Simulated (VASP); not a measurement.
Input of a VASP 6.6.1 run:

Contents of INCAR:

```
ALGO = Normal
EDIFF = 1E-6
ENCUT = 520
GGA = PS
ISIF = 2
ISMEAR = -1
LASPH = T
LCHARG = F
LREAL = F
LWAVE = F
NBANDS = 46
NELM = 60
PREC = Accurate
SIGMA = 0.02
```

KPOINTS

```
k-points
0
Gamma
  6 6 6
```

Contents of POSCAR:

```
ZnCu2SnSe4
1.0
   -2.8296059810      2.8296059810      5.6568746482
    2.8296059810     -2.8296059810      5.6568746482
    2.8296059810      2.8296059810     -5.6568746482
Zn Cu Sn Se
1 2 1 4
Direct
    0.7500000000      0.2500000000      0.5000000000
    0.2500000000      0.7500000000      0.5000000000
    0.0000000000      0.0000000000      0.0000000000
    0.5000000000      0.5000000000      0.0000000000
    0.6300743844      0.6401028234      0.5315794223
    0.1085234011      0.0984949620      0.4684205777
    0.9015050380      0.3699256156      0.0100284391
    0.3598971766      0.8914765989      0.9899715609
```

Potentials or basis: VASP PAW PBE potentials, release 64 (Zn, Cu, Sn_d, Se).

Run with:

```bash
$ cat potpaw_PBE.64/Zn/POTCAR potpaw_PBE.64/Cu/POTCAR potpaw_PBE.64/Sn_d/POTCAR potpaw_PBE.64/Se/POTCAR > POTCAR
$ mpirun -np 1 vasp_std > vasp.out
```

Q: What does it give for the band gap on the k mesh?

A: 0.02 eV.

Q: Estimate the pressure.

A: 0.2 GPa.

Q: Estimate the largest force.

A: 0.017 eV/Å.

Forces on the atoms (eV/Å):
```
Zn   0.000  0.000  0.000
Cu   0.000  0.000  0.000
Cu   0.000  0.000  0.000
Sn   0.000  0.000  0.000
Se  -0.014 -0.007  0.006
Se   0.014  0.007  0.006
Se   0.007 -0.014 -0.006
Se  -0.007  0.014 -0.006
```

Caveat: the smearing spreads over this small gap; semilocal functionals underestimate gaps, and a narrow one can read as zero; the PAW data sets were made with another functional, which shifts forces and pressure a little; spin-orbit coupling is left out, which moves the levels of the heavy elements. A k mesh can miss the band edges.

Run time: the PBEsol single point behind this (8 atoms in its input) took 4.7 min of wall time on one MPI rank of Intel Xeon 6975P-C (Granite Rapids). The host was shared with other jobs, which can slow a run.
